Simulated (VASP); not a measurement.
Wanted: the native input for a VASP 6.6.1 run.

* Task: single point
* Functional: r2SCAN
* Potentials or basis: VASP PAW PBE potentials, release 64 (Pt, Se)
* Cutoff: 520 eV
* k mesh: 12 × 12 × 10
* Occupations: gaussian, width 0.15 eV
* Spin: no spin polarisation
* Dipole correction: no
* Further INCAR settings: ALGO = Normal; EDIFF = 1e-06; NBANDS = 18

The system is PtSe2.

```
CELL_PARAMETERS angstrom
3.72400 0.00000 0.00000
-1.86200 3.22508 0.00000
0.00000 0.00000 4.91014
ATOMIC_POSITIONS crystal
Pt 0.00000 0.00000 0.00000
Se 0.33333 0.66667 0.25000
Se 0.66667 0.33333 0.75000
```

This cell differs from its parent crystal: strain +0.000 along x and y, -0.030 along z.

These files were run (other wordings do the same):

POSCAR

```
PtSe2
1.0
    3.7240006046      0.0000000000      0.0000000000
   -1.8620003023      3.2250791273      0.0000000000
    0.0000000000      0.0000000000      4.9101400000
Pt Se
1 2
Direct
    0.0000000000      0.0000000000      0.0000000000
    0.3333333333      0.6666666667      0.2500000000
    0.6666666667      0.3333333333      0.7500000000
```

INCAR.step1

```
SYSTEM = PtSe2
PREC = Accurate
ENCUT = 520
ISMEAR = 0
SIGMA = 0.15
LREAL = .FALSE.
LASPH = .TRUE.
NELM = 80
NBANDS = 18
GGA = PE
ALGO = Normal
EDIFF = 1E-4
LWAVE = .TRUE.
LCHARG = .FALSE.
```

INCAR.step2

```
SYSTEM = PtSe2
PREC = Accurate
ENCUT = 520
EDIFF = 1E-6
ISMEAR = 0
SIGMA = 0.15
LREAL = .FALSE.
LASPH = .TRUE.
NELM = 80
ALGO = Normal
ISIF = 2
LWAVE = .FALSE.
LCHARG = .FALSE.
METAGGA = R2SCAN
LMIXTAU = .TRUE.
NBANDS = 18
ISTART = 1
```

KPOINTS

```
regular mesh
0
G
  12 12 10
  0 0 0
```

Potentials or basis: VASP PAW PBE potentials, release 64 (Pt, Se).

Command:

```sh
$ cat potpaw_PBE.64/Pt/POTCAR potpaw_PBE.64/Se/POTCAR > POTCAR
$ cp INCAR.step1 INCAR
$ mpirun -np 1 vasp_std > vasp.out
$ cp INCAR.step2 INCAR
$ mpirun -np 1 vasp_std > vasp.out
```

It gave:

```yaml
Pressure: 8.6 GPa
Largest_force: 0.835 eV/Å
Band_gap_on_the_k_mesh: zero (bands 11 and 12 overlap by 0.38 eV)
```

Caveat: the cell differs from its parent crystal (strain +0.000 along x and y, -0.030 along z); the cell stands under pressure; the PAW data sets were made with another functional, which shifts forces and pressure a little; spin-orbit coupling is left out, which moves the levels of the heavy elements.

Run time: 13 min on 1 thread of Oxide Virtual Turin-like Processor, with other jobs on the host, peak memory 0.28 GiB.
